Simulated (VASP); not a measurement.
# H3C2N in VASP: a series of runs

Runs on H3C2N. Level: PBE+D3(BJ). Tasks: single point.

All numbers are computed with VASP 6.6.1; they aren't measurements. Logs are shortened: lines on timing, memory, paths and dates and some standing lists are left out, and cuts for length are marked.

### 1 The cell of the first run

The cell holds a disordered packing, 36 atoms: a = 8.052 Å, b = 8.052 Å, c = 8.052 Å, α = 90.00°, β = 90.00°, γ = 90.00°.

### 2 Single point, PBE+D3(BJ)

INCAR reads:

```
SYSTEM = H3C2N
ALGO = Normal ; EDIFF = 1E-6
ENCUT = 520 ; GGA = PE
ISIF = 2 ; ISMEAR = -1
IVDW = 12 ; LASPH = .TRUE.
LCHARG = .FALSE. ; LREAL = Auto
LWAVE = .FALSE. ; NBANDS = 72
NELM = 60 ; PREC = Accurate
SIGMA = 0.05
```

KPOINTS reads:

```
k-points
0
G
  1 1 1
  0 0 0
```

POSCAR reads:

```
H3C2N
1.0
    8.0517480000      0.0000000000      0.0000000000
    0.0000000000      8.0517480000      0.0000000000
    0.0000000000      0.0000000000      8.0517480000
C N H
12 6 18
Direct
    0.6793183294      0.3749123793      0.2734437292
    0.5936723305      0.4150899904      0.1266308881
    0.1874748191      0.6285591650      0.8931725136
    0.0823423684      0.6514858637      1.0400350334
    0.3870215511      0.0886639771     -0.0161579821
    0.4754495546      0.0304157557      0.1158506203
    0.9168195527      0.2788587025      0.8314592061
    1.0026145875      0.3210855581      0.6844103914
    0.8022729971      0.8990842734      0.5346168310
    0.7785514400      0.8734128291      0.7076724209
    0.3212842727      0.5961065846      0.4621853540
    0.4023722551      0.7158321398      0.5668334379
    0.5200734052      0.4888379517      0.0277206887
   -0.0086192464      0.6711213515      1.1592389628
    0.5224331412     -0.0099978290      0.2427795803
    1.0572859459      0.3392927846      0.5477940939
    0.7652127215      0.8380416277      0.8448724426
    0.4540380548      0.8240074081      0.6470768832
    0.7075606440      0.2481448749      0.2965567228
    0.8001740740      0.4427610005      0.2781011030
    0.5988513302      0.4207285176      0.3740305832
    0.2861117859      0.7252835037      0.8873476915
    0.2441333236      0.5030957253      0.8788278024
    0.1287794899      0.6564785684      0.7726396802
    0.4588941432      0.1979942740     -0.0652280722
    0.3640700131      0.0048188294     -0.1238488835
    0.2724377365      0.1504518025      0.0190269243
    1.0104638148      0.2817897430      0.9387154193
    0.8076134524      0.3604186321      0.8667558895
    0.8827648357      0.1443413281      0.8333842540
    0.8890988640      1.0075203546      0.5149068252
    0.8685939997      0.7718448218      0.4889994073
    0.6931289951      0.9061262225      0.4643215361
    0.3825628919      0.5553949279      0.3496632036
    0.2862484022      0.4839942830      0.5284566780
    0.2064272255      0.6739281955      0.4322415456
```

Potentials or basis: VASP PAW PBE potentials, release 64 (C, N, H).

The run is started by

```
$ cat potpaw_PBE.64/C/POTCAR potpaw_PBE.64/N/POTCAR potpaw_PBE.64/H/POTCAR > POTCAR
$ mpirun -np 1 vasp_gam > vasp.out
```

OUTCAR:

```text
SYSTEM = H3C2N
   EDIFF = 1E-6
   ENCUT = 520
   GGA = PE
   ISIF = 2
   ISMEAR = -1
   IVDW = 12
   LASPH = .TRUE.
   LREAL = Auto
   NELM = 60
   PREC = Accurate
 IVDW          = 12

 ion  position               nearest neighbor table
   1  0.679  0.375  0.273-  19 1.06  21 1.10  20 1.12   2 1.41
   2  0.594  0.415  0.127-  13 1.16   1 1.41
   3  0.187  0.629  0.893-  24 1.10  22 1.11  23 1.11   4 1.47
   4  0.082  0.651  0.040-  14 1.22   3 1.47
   5  0.387  0.089  0.984-  27 1.09  26 1.11  25 1.13   6 1.36
   6  0.475  0.030  0.116-  15 1.14   5 1.36
   7  0.917  0.279  0.831-  30 1.12  29 1.13  28 1.15   8 1.41
   8  0.003  0.321  0.684-  16 1.19   7 1.41
   9  0.802  0.899  0.535-  33 1.05  31 1.13  32 1.21  10 1.42
  10  0.779  0.873  0.708-  17 1.15   9 1.42
  11  0.321  0.596  0.462-  34 1.08  35 1.09  36 1.14  12 1.44
  12  0.402  0.716  0.567-  18 1.16  11 1.44
  13  0.520  0.489  0.028-   2 1.16
  14  0.991  0.671  0.159-   4 1.22
  15  0.522  0.990  0.243-   6 1.14
  16  0.057  0.339  0.548-   8 1.19
  17  0.765  0.838  0.845-  10 1.15
  18  0.454  0.824  0.647-  12 1.16
[... 16 lines left out ...]
  35  0.286  0.484  0.528-  11 1.09
  36  0.206  0.674  0.432-  11 1.14

  LATTYP: Found a simple cubic cell.
 ALAT       =     8.0517480000

  Lattice vectors:

 A1 = (   8.0517480000,   0.0000000000,   0.0000000000)
 A2 = (   0.0000000000,   8.0517480000,   0.0000000000)
 A3 = (   0.0000000000,   0.0000000000,   8.0517480000)

Analysis of symmetry for initial positions (statically):
=====================================================================
 Subroutine PRICEL returns:
 Original cell was already a primitive cell.

 Routine SETGRP: Setting up the symmetry group for a
 simple cubic supercell.

 Subroutine GETGRP returns: Found  1 space group operations
 (whereof  1 operations were pure point group operations)
 out of a pool of 48 trial point group operations.

The static configuration has the point symmetry C_1 .

Analysis of symmetry for dynamics (positions and initial velocities):
=====================================================================
 Subroutine PRICEL returns:
 Original cell was already a primitive cell.

 Routine SETGRP: Setting up the symmetry group for a
 simple cubic supercell.

 Subroutine GETGRP returns: Found  1 space group operations
 (whereof  1 operations were pure point group operations)
 out of a pool of 48 trial point group operations.

The dynamic configuration has the point symmetry C_1 .

 Subroutine INISYM returns: Found  1 space group operations
 (whereof  1 operations are pure point group operations),
 and found     1 'primitive' translations

----------------------------------------------------------------------------------------

                                     Primitive cell

  volume of cell :     522.0000

  direct lattice vectors                    reciprocal lattice vectors
     8.051748000  0.000000000  0.000000000     0.124196634  0.000000000  0.000000000
     0.000000000  8.051748000  0.000000000     0.000000000  0.124196634  0.000000000
     0.000000000  0.000000000  8.051748000     0.000000000  0.000000000  0.124196634

  length of vectors
     8.051748000  8.051748000  8.051748000     0.124196634  0.124196634  0.124196634

  position of ions in fractional coordinates (direct lattice)
     0.679318329  0.374912379  0.273443729
     0.593672330  0.415089990  0.126630888
     0.187474819  0.628559165  0.893172514
     0.082342368  0.651485864  0.040035033
     0.387021551  0.088663977  0.983842018
     0.475449555  0.030415756  0.115850620
[... 28 lines left out ...]
     0.286248402  0.483994283  0.528456678
     0.206427226  0.673928195  0.432241546

  ion indices of the primitive-cell ions
   primitive index   ion index
                 1           1
                 2           2
                 3           3
                 4           4
                 5           5
                 6           6
[... 28 lines left out ...]
                35          35
                36          36

----------------------------------------------------------------------------------------

 KPOINTS: k-points

Automatic generation of k-mesh.
 Grid dimensions read from file:
 generate k-points for:    1    1    1

 Generating k-lattice:

  Cartesian coordinates                     Fractional coordinates (reciprocal lattice)
     0.124196634  0.000000000  0.000000000     1.000000000  0.000000000  0.000000000
     0.000000000  0.124196634  0.000000000     0.000000000  1.000000000  0.000000000
     0.000000000  0.000000000  0.124196634     0.000000000  0.000000000  1.000000000

  Length of vectors
     0.124196634  0.124196634  0.124196634

  Shift w.r.t. Gamma in fractional coordinates (k-lattice)
     0.000000000  0.000000000  0.000000000

 Subroutine IBZKPT returns following result:
 ===========================================

 Found      1 irreducible k-points:

 Following reciprocal coordinates:
            Coordinates               Weight
  0.000000  0.000000  0.000000      1.000000
   k-points           NKPTS =      1   k-points in BZ     NKDIM =      1   number of bands    NBANDS=     72
   number of dos      NEDOS =    301   number of ions     NIONS =     36
   total plane-waves  NPLWV = 216000
   dimension x,y,z NGX =    60 NGY =   60 NGZ =   60
   dimension x,y,z NGXF=   120 NGYF=  120 NGZF=  120
   ions per type =              12   6  18
   NGX,Y,Z   is equivalent  to a cutoff of  12.39, 12.39, 12.39 a.u.
   NGXF,Y,Z  is equivalent  to a cutoff of  24.78, 24.78, 24.78 a.u.
 SYSTEM =  H3C2N
   PREC   = accura    normal or accurate (medium, high low for compatibility)
   ISTART =      0    job   : 0-new  1-cont  2-samecut
   ICHARG =      2    charge: 1-file 2-atom 10-const
   ISPIN  =      1    spin polarized calculation?
   LNONCOLLINEAR =      F non collinear calculations
   LSORBIT =      F    spin-orbit coupling
   LASPH  =      T    aspherical Exc in radial PAW
   ENCUT  =  520.0 eV  38.22 Ry    6.18 a.u.  14.97 14.97 14.97*2*pi/ulx,y,z
   NELM   =     60;   NELMIN=  2; NELMDL= -5     # of ELM steps
   EDIFF  = 0.1E-05   stopping-criterion for ELM
   LREAL  =      T    real-space projection
   EDIFFG = 0.1E-04   stopping-criterion for IOM
   NSW    =      0    number of steps for IOM
   IBRION =     -1    ionic relax: 0-MD 1-quasi-New 2-CG
   NFREE  =      0    steps in history (QN), initial steepest desc. (CG)
   ISIF   =      2    stress and relaxation
   ISYM   =      2    0-nonsym 1-usesym 2-fastsym
   POTIM  = 0.5000    time-step for ionic-motion
   TEBEG  =    0.0;   TEEND  =   0.0 temperature during run
   PSTRESS=    0.0 pullay stress
   NELECT =      96.0000    total number of electrons
   NUPDOWN=      -1.0000    fix difference up-down
   EMIN   =  10.00;   EMAX   =-10.00  energy-range for DOS
   EFERMI =   0.00;   METHOD = LEGACY
   ISMEAR =    -1;   SIGMA  =   0.05  broadening in eV -4-tet -1-fermi 0-gaus
   EFERMI_NEDOS =   21; number of points for ismear=-14 and -15
   IALGO  =     38    algorithm
   IMIX   =      4    mixing-type and parameters
     AMIX     =   0.40;   BMIX     =  1.00
     AMIX_MAG =   1.60;   BMIX_MAG =  1.00
  volume/ion in A,a.u.               =      14.50        97.85
  Fermi-wavevector in a.u.,A,eV,Ry     =   0.930983  1.759303 11.792568  0.866729
  Thomas-Fermi vector in A             =   2.057429
   LORBIT       =      0    0 simple, 1 ext, 2 COOP (PROOUT), +10 PAW based schemes
   GGA     = PE    functional components
   LHFCALC =     F    Hartree Fock is set to
   AEXX    =    0.0000 exact exchange contribution
   IVDW    =    12    specifies the selected vdW correction
   LEPSILON=     F    determine dielectric tensor
   LRPA    =     F    only Hartree local field effects (RPA)
 non-spin polarized calculation
  energy-cutoff  :      520.00
  volume of cell :      522.00
 maximum number of plane-waves:      6999
 NGX is ok and might be reduce to    60

 number of electron      95.9999999 magnetization

 Free energy of the ion-electron system (eV)
  ---------------------------------------------------
  ext. energy  EPLUGINS =         0.00000000
  ---------------------------------------------------
  free energy    TOTEN  =      -219.09999870 eV

  energy without entropy =     -219.09999870  energy(sigma->0) =     -219.09999870

 E-fermi :  -2.9761     XC(G=0):  -6.1874

 val. band max:       -4.2230469389   @ k =   0.0000   0.0000   0.0000
 cond. band min:       1.4234484244   @ k =   0.0000   0.0000   0.0000
 fundamental gap:      5.6464953633
 Fermi energy:        -2.9760801249

 k-point     1 :       0.0000    0.0000    0.0000
  band No.  band energies     occupation
      1     -19.9061      2.00000
      2     -19.7536      2.00000
      3     -19.7140      2.00000
      4     -19.5469      2.00000
      5     -19.2333      2.00000
      6     -18.9379      2.00000
[... 52 lines left out ...]
     59       3.0594      0.00000
     60       3.1841      0.00000
 [bands above 60 left out]

------------------------ aborting loop because EDIFF is reached ----------------------------------------

 Edisp (eV)   -1.60893

 E8    (eV) :    -0.3847

  FORCE on cell =-STRESS in cart. coord.  units (eV):
  Direction    XX          YY          ZZ          XY          YZ          ZX
  --------------------------------------------------------------------------------------
  -------------------------------------------------------------------------------------
  Total       0.94435    -3.52989     7.28247     1.49231    -6.21997     9.95925
  in kB       2.89849   -10.83430    22.35213     4.58036   -19.09099    30.56796
  external pressure =        4.81 kB  Pullay stress =        0.00 kB

 VOLUME and BASIS-vectors are now :
 -----------------------------------------------------------------------------
  energy-cutoff  :      520.00
  volume of cell :      522.00
      direct lattice vectors                 reciprocal lattice vectors
     8.051748000  0.000000000  0.000000000     0.124196634  0.000000000  0.000000000
     0.000000000  8.051748000  0.000000000     0.000000000  0.124196634  0.000000000
     0.000000000  0.000000000  8.051748000     0.000000000  0.000000000  0.124196634

 POSITION                                       TOTAL-FORCE (eV/Angst)
 -----------------------------------------------------------------------------------
      5.46970      3.01870      2.20170         1.188535      0.781290      1.319753
      4.78010      3.34220      1.01960         0.096660      0.547091      0.047163
      1.50950      5.06100      7.19160         0.368391      0.540684     -0.425166
      0.66300      5.24560      0.32235        -2.782548      0.396179      3.038483
      3.11620      0.71390      7.92165        -0.638682      2.158557     -3.924586
      3.82820      0.24490      0.93280        -0.676572     -0.548579     -0.117390
[... 28 lines left out ...]
      2.30480      3.89700      4.25500        -0.288185     -0.119998      0.272351
      1.66210      5.42630      3.48030         0.545642     -1.298608     -0.335617
 -----------------------------------------------------------------------------------
    total drift:                                0.040327      0.002111      0.011012

  FREE ENERGIE OF THE ION-ELECTRON SYSTEM (eV)
  ---------------------------------------------------
  free  energy   TOTEN  =      -220.7089294818 eV

  energy  without entropy=     -220.7089294818  energy(sigma->0) =     -220.70892948
```

It took 1.7 min on 1 thread of Intel Xeon Platinum 8259CL at 2.50GHz (Skylake/Cascade Lake), shared host; peak memory 0.47 GiB.

Results:

```yaml
Free_energy: -220.7089 eV
Pressure: 0.5 GPa
Largest_force: 5.002 eV/Å
Band_gap_on_the_k_mesh: 5.65 eV
Dispersion_energy_per_atom: -0.045 eV
```

Forces on the atoms (eV/Å):
```
C    1.189  0.781  1.320
C    0.097  0.547  0.047
C    0.368  0.541 -0.425
C   -2.783  0.396  3.038
C   -0.639  2.159 -3.925
C   -0.677 -0.549 -0.117
C    0.180 -0.475  2.812
C    0.641  0.232 -3.891
C    3.516 -1.744 -0.495
C    0.039  0.235 -1.549
C   -1.414  1.194  0.184
C    0.686 -0.230 -0.374
N   -0.641  0.055 -1.306
N    3.170 -0.744 -3.796
N    1.704 -1.114  3.072
N   -0.883 -0.288  2.694
N   -0.047 -0.302  2.609
N   -0.297  0.250  0.283
H   -0.046 -1.227 -0.043
H   -0.461  0.010 -0.061
H    0.275 -0.108  0.228
H    0.047 -0.620  0.579
H   -0.135  0.625  0.512
H   -0.828 -0.158  0.368
H   -0.260 -0.613 -0.193
H    0.307  0.075  0.553
H   -0.535 -0.208  0.449
H   -0.874  0.316 -0.696
H    0.861 -0.523 -0.491
H   -0.230  0.519 -0.318
H   -0.581 -0.783 -0.184
H   -0.820  2.265  0.439
H   -1.540  0.457 -0.847
H    0.354  0.447 -0.416
H   -0.288 -0.120  0.272
H    0.546 -1.299 -0.336
```

Caveat: the k points lie up to 0.78 Å⁻¹ apart.

(Part 1 of 3 ends here.)
